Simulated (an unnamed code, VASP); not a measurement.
Two plane-wave programs on RhCl2

```xyz
3
Lattice="-1.5902 1.5902 6.9382 1.5902 -1.5902 6.9382 1.5902 1.5902 -6.9382" Properties=species:S:1:pos:R:3 pbc="T T T"
Rh    0.0000    0.0000    0.0000
Cl    0.0000    0.0000    8.4861
Cl    0.0000    0.0000    5.3904
```

Alike in both runs: functional PBE; k mesh 6 × 6 × 6; occupations gaussian, width 0.1 eV; collinear spin.

The unnamed code relaxed the structure, and its values are those at the end. VASP's run is a single point on that final structure, the one shown.

|  | VASP | unnamed code |
| --- | --- | --- |
| version | VASP 6.6.1 | unnamed code |
| potentials or method | VASP PAW PBE potentials, release 64 (Rh_pv, Cl) | scalar-relativistic, plane waves, PAW |
| plane-wave cutoff (eV) | 520 | 420 |
| valence electrons in the cell | 29 | 31 |

```csv
,VASP,unnamed code,unnamed code less VASP
gap on the k mesh at the Fermi level (eV),none,none,-
pressure (GPa),-0.1,0.0,+0.15
net moment per atom (μB),1.00,1.00,0.000
size of the moment on the site where the two differ most (μB),2.12,2.08,-0.043
```

Site moments also hang on the region over which each program counts them. A gap of «none» marks a metal or a gap that the smearing closes. VASP's potentials hold 29 valence electrons a cell and the unnamed code's 31, so a difference there can come from the potentials and not from the codes.

Run times:

|  | unnamed code | VASP |
| --- | --- | --- |
| wall time | 46 s | not given |
| run on | 1 thread | 1 core |
| processor | Intel Xeon 6975P-C (Granite Rapids) | Intel Xeon Platinum 8488C (Sapphire Rapids) |
| launch command | `dft run input.yaml --threads 1 --pin off --max-ram 2560MiB --backend cpu --events-out ev --progress --plain --runs-dir out` | `mpirun -np 1 vasp_std > vasp.out` |

Each time is that of a single run on a shared host, so it is rough. The unnamed code's time covers its whole relaxation, of 18 steps. The unnamed code was a development build.
